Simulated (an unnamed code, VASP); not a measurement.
**AlNi3 in VASP and in the unnamed code**

INCAR

```
SYSTEM = AlNi3
  PREC = Accurate
  ENCUT = 520
  EDIFF = 1E-6
  ISMEAR = 0
  SIGMA = 0.1
  LREAL = .False.
  LASPH = .True.
  NELM = 100
  ALGO = Fast
  ISIF = 2
  LWAVE = .False.
  LCHARG = .False.
  GGA = PS
  NBANDS = 24
```

Contents of KPOINTS:

```
regular mesh
0
Gamma
  14 14 14
  0 0 0
```

Contents of POSCAR:

```
AlNi3
1.0
    0.0000000000      2.7412814722      2.7412814722
    2.7412814722      0.0000000000      2.7412814722
    2.7412814722      2.7412814722      0.0000000000
Al Ni
1 3
Direct
    0.5000000000      0.5000000000      0.5000000000
    0.2500000000      0.2500000000      0.2500000000
    0.0000000000      0.0000000000      0.0000000000
    0.7500000000      0.7500000000      0.7500000000
```

Input for the unnamed code:

```yaml
crystal:
  lattice:
    - [0.0, 2.7412814722, 2.7412814722]
    - [2.7412814722, 0.0, 2.7412814722]
    - [2.7412814722, 2.7412814722, 0.0]
  atoms:
    - { symbol: Al, position: [0.5, 0.5, 0.5] }
    - { symbol: Ni, position: [0.25, 0.25, 0.25] }
    - { symbol: Ni, position: [0.0, 0.0, 0.0] }
    - { symbol: Ni, position: [0.75, 0.75, 0.75] }
basis:
  ecutwfc: 420
kpoints:
  mp_grid: { grid: [14, 14, 14] }
hamiltonian:
  xc: pbesol
scf:
  occupations: { method: gaussian, width: 0.1 }
output:
  forces: true
  stress: true
  eigenvalues: true
```

Alike in both runs: task single point; functional PBEsol; k mesh 14 × 14 × 14; occupations gaussian, width 0.1 eV; no spin polarisation.

```csv
,VASP,unnamed code
version,VASP 6.6.1,unnamed code
potentials or method,"VASP PAW PBE potentials, release 64 (Al, Ni)","scalar-relativistic, plane waves, PAW"
plane-wave cutoff (eV),520,420
valence electrons in the cell,33,57
```

```csv
,VASP,unnamed code,unnamed code less VASP
gap on the k mesh at the Fermi level (eV),none,none,-
pressure (GPa),14.3,14.3,+0.03
```

VASP's potentials were made for PBE, not for PBEsol. A gap of «none» marks a metal or a gap that the smearing closes. VASP's potentials hold 33 valence electrons a cell and the unnamed code's 57, so a difference there can come from the potentials and not from the codes.

How long it took:

|  | VASP | unnamed code |
| --- | --- | --- |
| wall time | not given | 16 s |
| run on | 1 core | 1 thread |
| processor | Intel Xeon 6975P-C (Granite Rapids) | Intel Xeon at 2.5 GHz (Skylake/Cascade Lake) |
| launch command | `mpirun -np 1 vasp_std > vasp.out` | `dft run input.yaml --threads 1 --pin off --max-ram 2560MiB --backend cpu --events-out ev --progress --plain --runs-dir out` |

Each time is that of a single run on a host shared with other jobs, which can slow it. A time includes anything else that the run computed. The unnamed code was a development build. These times show the scale of the cost.
